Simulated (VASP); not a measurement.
Here is a VASP 6.6.1 calculation.

INCAR

```
ALGO = Normal
EDIFF = 1E-6
ENCUT = 600
GGA = PE
GGA_COMPAT = F
ISIF = 2
ISMEAR = 0
LASPH = T
LCHARG = F
LREAL = F
LWAVE = F
NBANDS = 25
NELM = 120
PREC = Accurate
SIGMA = 0.1
```

KPOINTS

```
k-points
0
Gamma
  4 4 4
```

The input POSCAR:

```
C3N4
1.0
    3.4810144177      0.0000000000      0.0000000000
    0.0000000000      3.4810144177      0.0000000000
    0.0000000000      0.0000000000      3.4810144177
C N
3 4
Direct
    0.5000000000      0.5000000000      0.0000000000
    0.0000000000      0.5000000000      0.5000000000
    0.5000000000      0.0000000000      0.5000000000
    0.5000000000      0.5000000000      0.5000000000
    0.5000000000      0.0000000000      0.0000000000
    0.0000000000      0.5000000000      0.0000000000
    0.0000000000      0.0000000000      0.5000000000
```

Potentials or basis: VASP PAW PBE potentials, release 64 (C, N).

The run is started by

```console
$ cat potpaw_PBE.64/C/POTCAR potpaw_PBE.64/N/POTCAR > POTCAR
$ mpirun -np 1 vasp_std > vasp.out
```

Problem. What does it give for the pressure?

Solution. -0.5 GPa.

Problem. Estimate the band gap on the k mesh.

Solution. Zero (bands 16 and 17 overlap by 1.92 eV).

Caveat: the k points lie up to 0.45 Å⁻¹ apart, too coarse for converged energies and pressures of a metal.

The PBE single point behind this (7 atoms in its input) took 16 s of wall time on one MPI rank of Intel Xeon 8481C. The host was shared with other jobs, which can slow a run.
